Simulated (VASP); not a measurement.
# Tl4Te (P-6m2) in VASP: single point with PBE

Aim: the single point of Tl4Te with PBE.

Everything below comes from runs of VASP 6.6.1. Logs are shortened: lines on timing, memory, paths and dates and some standing lists are left out, and cuts for length are marked.

### Step 1. The cell of the first run

It takes space group P-6m2 (No. 187, hexagonal). The conventional cell has a = 4.489 Å, b = 4.489 Å, c = 10.953 Å, α = 90.00°, β = 90.00°, γ = 120.00°. Tl (site symmetry 3m) has 3 Te at 3.22 Å and 4 Tl at 3.30 to 3.81 Å within 4.2 Å. Within 4.0 Å of Tl (site symmetry 3m) lie 4 Tl at 3.05 to 3.30 Å. Te (site symmetry -6m2) has 6 Tl at 3.22 Å within 4.2 Å.

The cell was generated, and may not be a known phase.

### Step 2. Single point, PBE

The input, INCAR:

```
PREC = Accurate
ENCUT = 500
EDIFF = 1E-6
ISMEAR = 0
SIGMA = 0.2
LREAL = False
LASPH = True
NELM = 120
ALGO = Normal
ISIF = 2
LWAVE = False
LCHARG = True
GGA = PE
LELF = True
LVHAR = True
NBANDS = 37
GGA_COMPAT = False
```

The input, KPOINTS:

```
Automatic mesh
0
Gamma
  4 4 2
```

The input, POSCAR:

```
Tl4Te
1.0
    4.4889281408      0.0000000026      0.0000000000
   -2.2444640727      3.8875258044      0.0000000000
    0.0000000000      0.0000000000     10.9531304670
Tl Te
4 1
Direct
    0.6666666667      0.3333333333      0.8259965153
    0.6666666667      0.3333333333      0.1740034847
    0.3333333333      0.6666666667      0.3609773165
    0.3333333333      0.6666666667      0.6390226835
    0.0000000000      0.0000000000      0.0000000000
```

Potentials or basis: VASP PAW PBE potentials, release 64 (Tl_d, Te).

On the command line:

```sh
> cat potpaw_PBE.64/Tl_d/POTCAR potpaw_PBE.64/Te/POTCAR > POTCAR
> mpirun -np 1 vasp_std > vasp.out
```

OUTCAR:

```text
PREC = Accurate
   ENCUT = 500
   EDIFF = 1E-6
   ISMEAR = 0
   LREAL = False
   LASPH = True
   NELM = 120
   ISIF = 2
   GGA = PE

 ion  position               nearest neighbor table
   1  0.667  0.333  0.826-   5 3.22   5 3.22   5 3.22   4 3.30   4 3.30   4 3.30   2 3.81
   2  0.667  0.333  0.174-   5 3.22   5 3.22   5 3.22   3 3.30   3 3.30   3 3.30   1 3.81
   3  0.333  0.667  0.361-   4 3.05   2 3.30   2 3.30   2 3.30
   4  0.333  0.667  0.639-   3 3.05   1 3.30   1 3.30   1 3.30
   5  0.000  0.000  0.000-   1 3.22   2 3.22   1 3.22   2 3.22   1 3.22   2 3.22

  LATTYP: Found a hexagonal cell.
 ALAT       =     4.4889281408
 C/A-ratio  =     2.4400324807

  Lattice vectors:

 A1 = (   4.4889281408,   0.0000000026,   0.0000000000)
 A2 = (  -2.2444640727,   3.8875258044,   0.0000000000)
 A3 = (   0.0000000000,   0.0000000000,  10.9531304670)

Analysis of symmetry for initial positions (statically):
=====================================================================
 Subroutine PRICEL returns:
 Original cell was already a primitive cell.

 Routine SETGRP: Setting up the symmetry group for a
 hexagonal supercell.

 Subroutine GETGRP returns: Found 12 space group operations
 (whereof 12 operations were pure point group operations)
 out of a pool of 24 trial point group operations.

The static configuration has the point symmetry D_3h.

Analysis of symmetry for dynamics (positions and initial velocities):
=====================================================================
 Subroutine PRICEL returns:
 Original cell was already a primitive cell.

 Routine SETGRP: Setting up the symmetry group for a
 hexagonal supercell.

 Subroutine GETGRP returns: Found 12 space group operations
 (whereof 12 operations were pure point group operations)
 out of a pool of 24 trial point group operations.

The dynamic configuration has the point symmetry D_3h.

 Subroutine INISYM returns: Found 12 space group operations
 (whereof 12 operations are pure point group operations),
 and found     1 'primitive' translations

----------------------------------------------------------------------------------------

                                     Primitive cell

  volume of cell :     191.1412

  direct lattice vectors                    reciprocal lattice vectors
     4.488928141  0.000000003  0.000000000     0.222770329  0.128616510  0.000000000
    -2.244464073  3.887525804  0.000000000    -0.000000000  0.257233019  0.000000000
     0.000000000  0.000000000 10.953130467     0.000000000  0.000000000  0.091298100

  length of vectors
     4.488928141  4.488928141 10.953130467     0.257233019  0.257233019  0.091298100

  position of ions in fractional coordinates (direct lattice)
     0.666666667  0.333333333  0.825996515
     0.666666667  0.333333333  0.174003485
     0.333333333  0.666666667  0.360977316
     0.333333333  0.666666667  0.639022684
     0.000000000  0.000000000  0.000000000

  ion indices of the primitive-cell ions
   primitive index   ion index
                 1           1
                 2           2
                 3           3
                 4           4
                 5           5

----------------------------------------------------------------------------------------

 KPOINTS: Automatic mesh

Automatic generation of k-mesh.
 Grid dimensions read from file:
 generate k-points for:    4    4    2

 Generating k-lattice:

  Cartesian coordinates                     Fractional coordinates (reciprocal lattice)
     0.055692582  0.032154127  0.000000000     0.250000000  0.000000000  0.000000000
    -0.000000000  0.064308255  0.000000000    -0.000000000  0.250000000  0.000000000
     0.000000000  0.000000000  0.045649050     0.000000000  0.000000000  0.500000000

  Length of vectors
     0.064308255  0.064308255  0.045649050

  Shift w.r.t. Gamma in fractional coordinates (k-lattice)
     0.000000000  0.000000000  0.000000000

 Subroutine IBZKPT returns following result:
 ===========================================

 Found      8 irreducible k-points:

 Following reciprocal coordinates:
            Coordinates               Weight
  0.000000  0.000000  0.000000      1.000000
  0.250000 -0.000000  0.000000      6.000000
  0.500000 -0.000000  0.000000      3.000000
  0.250000  0.250000  0.000000      6.000000
  0.000000  0.000000  0.500000      1.000000
  0.250000 -0.000000  0.500000      6.000000
  0.500000 -0.000000  0.500000      3.000000
  0.250000  0.250000  0.500000      6.000000
   k-points           NKPTS =      8   k-points in BZ     NKDIM =      8   number of bands    NBANDS=     37
   number of dos      NEDOS =    301   number of ions     NIONS =      5
   total plane-waves  NPLWV = 103680
   dimension x,y,z NGX =    36 NGY =   36 NGZ =   80
   dimension x,y,z NGXF=    72 NGYF=   72 NGZF=  160
   ions per type =               4   1
   NGX,Y,Z   is equivalent  to a cutoff of  13.33, 13.33, 12.14 a.u.
   NGXF,Y,Z  is equivalent  to a cutoff of  26.66, 26.66, 24.28 a.u.
 SYSTEM =  unknown system
   PREC   = accura    normal or accurate (medium, high low for compatibility)
   ISTART =      0    job   : 0-new  1-cont  2-samecut
   ICHARG =      2    charge: 1-file 2-atom 10-const
   ISPIN  =      1    spin polarized calculation?
   LNONCOLLINEAR =      F non collinear calculations
   LSORBIT =      F    spin-orbit coupling
   LASPH  =      T    aspherical Exc in radial PAW
   ENCUT  =  500.0 eV  36.75 Ry    6.06 a.u.   8.18  8.18 19.97*2*pi/ulx,y,z
   NELM   =    120;   NELMIN=  2; NELMDL= -5     # of ELM steps
   EDIFF  = 0.1E-05   stopping-criterion for ELM
   LREAL  =      F    real-space projection
   EDIFFG = 0.1E-04   stopping-criterion for IOM
   NSW    =      0    number of steps for IOM
   IBRION =     -1    ionic relax: 0-MD 1-quasi-New 2-CG
   NFREE  =      0    steps in history (QN), initial steepest desc. (CG)
   ISIF   =      2    stress and relaxation
   ISYM   =      2    0-nonsym 1-usesym 2-fastsym
   POTIM  = 0.5000    time-step for ionic-motion
   TEBEG  =    0.0;   TEEND  =   0.0 temperature during run
   PSTRESS=    0.0 pullay stress
   NELECT =      58.0000    total number of electrons
   NUPDOWN=      -1.0000    fix difference up-down
   EMIN   =  10.00;   EMAX   =-10.00  energy-range for DOS
   EFERMI =   0.00;   METHOD = LEGACY
   ISMEAR =     0;   SIGMA  =   0.20  broadening in eV -4-tet -1-fermi 0-gaus
   EFERMI_NEDOS =   21; number of points for ismear=-14 and -15
   IALGO  =     38    algorithm
   IMIX   =      4    mixing-type and parameters
     AMIX     =   0.40;   BMIX     =  1.00
     AMIX_MAG =   1.60;   BMIX_MAG =  1.00
  volume/ion in A,a.u.               =      38.23       257.98
  Fermi-wavevector in a.u.,A,eV,Ry     =   1.100102  2.078890 16.466088  1.210223
  Thomas-Fermi vector in A             =   2.236507
   LORBIT       =      0    0 simple, 1 ext, 2 COOP (PROOUT), +10 PAW based schemes
   GGA     = PE    functional components
   LHFCALC =     F    Hartree Fock is set to
   AEXX    =    0.0000 exact exchange contribution
   IVDW    =     0    specifies the selected vdW correction
   LEPSILON=     F    determine dielectric tensor
   LRPA    =     F    only Hartree local field effects (RPA)
 non-spin polarized calculation
 Gauss-broadening in eV      SIGMA  =   0.20
  energy-cutoff  :      500.00
  volume of cell :      191.14
 maximum number of plane-waves:      4905
 NGX is ok and might be reduce to    36

 number of electron      58.0000009 magnetization

 Free energy of the ion-electron system (eV)
  ---------------------------------------------------
  ext. energy  EPLUGINS =         0.00000000
  ---------------------------------------------------
  free energy    TOTEN  =       -11.90230686 eV

  energy without entropy =      -11.81052288  energy(sigma->0) =      -11.85641487

 E-fermi :   4.2803     XC(G=0):  -8.6074

 val. band max:        4.2783901420   @ k =   0.5000  -0.0000   0.0000
 cond. band min:       4.3097831747   @ k =   0.2500  -0.0000   0.5000
 fundamental gap:      0.0313930327
 Fermi energy:         4.2803270866

 k-point     1 :       0.0000    0.0000    0.0000
  band No.  band energies     occupation
      1      -7.7981      2.00000
      2      -7.6790      2.00000
      3      -7.6790      2.00000
      4      -7.5635      2.00000
      5      -7.5635      2.00000
      6      -7.5205      2.00000
[... 29 lines left out ...]
     36       8.4115      0.00000
     37       9.0016      0.00000

 k-point     2 :       0.2500   -0.0000    0.0000
  band No.  band energies     occupation
      1      -7.7845      2.00000
      2      -7.7376      2.00000
      3      -7.6714      2.00000
      4      -7.5436      2.00000
      5      -7.5328      2.00000
      6      -7.5315      2.00000
[... 29 lines left out ...]
     36       8.9091      0.00000
     37       9.2888      0.00000

 k-point     3 :       0.5000   -0.0000    0.0000
  band No.  band energies     occupation
      1      -7.7797      2.00000
      2      -7.6807      2.00000
      3      -7.6661      2.00000
      4      -7.5989      2.00000
      5      -7.5251      2.00000
      6      -7.5198      2.00000
[... 29 lines left out ...]
     36       8.0433      0.00000
     37       9.1002      0.00000

 k-point     4 :       0.2500    0.2500    0.0000
  band No.  band energies     occupation
      1      -7.7804      2.00000
      2      -7.7626      2.00000
      3      -7.6183      2.00000
      4      -7.5335      2.00000
      5      -7.5082      2.00000
      6      -7.5012      2.00000
[... 29 lines left out ...]
     36       8.5946      0.00000
     37       9.6958      0.00000

 k-point     5 :       0.0000    0.0000    0.5000
  band No.  band energies     occupation
      1      -7.7922      2.00000
      2      -7.6681      2.00000
      3      -7.6681      2.00000
      4      -7.5803      2.00000
      5      -7.5803      2.00000
      6      -7.5175      2.00000
[... 29 lines left out ...]
     36       8.5596      0.00000
     37       8.7449      0.00000

 k-point     6 :       0.2500   -0.0000    0.5000
  band No.  band energies     occupation
      1      -7.7803      2.00000
      2      -7.6857      2.00000
      3      -7.6610      2.00000
      4      -7.6427      2.00000
      5      -7.5620      2.00000
      6      -7.5204      2.00000
[... 29 lines left out ...]
     36       8.7253      0.00000
     37       8.8076      0.00000

 k-point     7 :       0.5000   -0.0000    0.5000
  band No.  band energies     occupation
      1      -7.7698      2.00000
      2      -7.6896      2.00000
      3      -7.6555      2.00000
      4      -7.6089      2.00000
      5      -7.5448      2.00000
      6      -7.5132      2.00000
[... 29 lines left out ...]
     36       8.3032      0.00000
     37       8.9514      0.00000

 k-point     8 :       0.2500    0.2500    0.5000
  band No.  band energies     occupation
      1      -7.7669      2.00000
      2      -7.7344      2.00000
      3      -7.6667      2.00000
      4      -7.5983      2.00000
      5      -7.4994      2.00000
      6      -7.4973      2.00000
[... 29 lines left out ...]
     36       9.1649      0.00000
     37       9.2864      0.00000

------------------------ aborting loop because EDIFF is reached ----------------------------------------

  FORCE on cell =-STRESS in cart. coord.  units (eV):
  Direction    XX          YY          ZZ          XY          YZ          ZX
  --------------------------------------------------------------------------------------
  -------------------------------------------------------------------------------------
  Total       -0.0149933     -0.0149933      0.5716063      0.0000000      0.0000000      0.0000000
  in kB       -0.1256764     -0.1256764      4.7913006      0.0000000      0.0000000      0.0000000
  external PRESSURE =       1.5133159 kB  Pullay stress =       0.0000000 kB

 VOLUME and BASIS-vectors are now :
 -----------------------------------------------------------------------------
  energy-cutoff  :      500.00
  volume of cell :      191.14
      direct lattice vectors                 reciprocal lattice vectors
     4.488928141  0.000000003  0.000000000     0.222770329  0.128616510  0.000000000
    -2.244464073  3.887525804  0.000000000    -0.000000000  0.257233019  0.000000000
     0.000000000  0.000000000 10.953130467     0.000000000  0.000000000  0.091298100

 POSITION                                       TOTAL-FORCE (eV/Angst)
 -----------------------------------------------------------------------------------
      2.24446      1.29584      9.04725        -0.000000     -0.000000      0.038149
      2.24446      1.29584      1.90588        -0.000000     -0.000000     -0.038149
     -0.00000      2.59168      3.95383         0.000000      0.000000      0.024531
     -0.00000      2.59168      6.99930         0.000000      0.000000     -0.024531
      0.00000      0.00000      0.00000         0.000000      0.000000      0.000000
 -----------------------------------------------------------------------------------
    total drift:                                0.000000     -0.000000     -0.000000

  FREE ENERGIE OF THE ION-ELECTRON SYSTEM (eV)
  ---------------------------------------------------
  free  energy   TOTEN  =       -11.9023068552 eV

  energy  without entropy=      -11.8105228774  energy(sigma->0) =      -11.85641487
```

Run time: 46 s. Hardware: 1 thread of Intel Xeon 8481C, shared host; peak memory 0.31 GiB.

What came out:

```
Free energy            : -11.9023 eV
Pressure               : 0.2 GPa
Largest force          : 0.038 eV/Å
Band gap on the k mesh : zero (bands 29 and 30 overlap by 1.95 eV)
```

Forces on the atoms (eV/Å):
```
Tl   0.000  0.000  0.038
Tl   0.000  0.000 -0.038
Tl   0.000  0.000  0.025
Tl   0.000  0.000 -0.025
Te   0.000  0.000  0.000
```

Stress tensor (GPa, compression positive):
```
-0.01  0.00  0.00
 0.00 -0.01  0.00
 0.00  0.00  0.48
```

Caveat: the k points lie up to 0.40 Å⁻¹ apart, too coarse for converged energies and pressures of a metal; spin-orbit coupling is left out, which moves the levels of the heavy elements.

The gap in the log of VASP goes by the Fermi energy; the results here count the filled bands.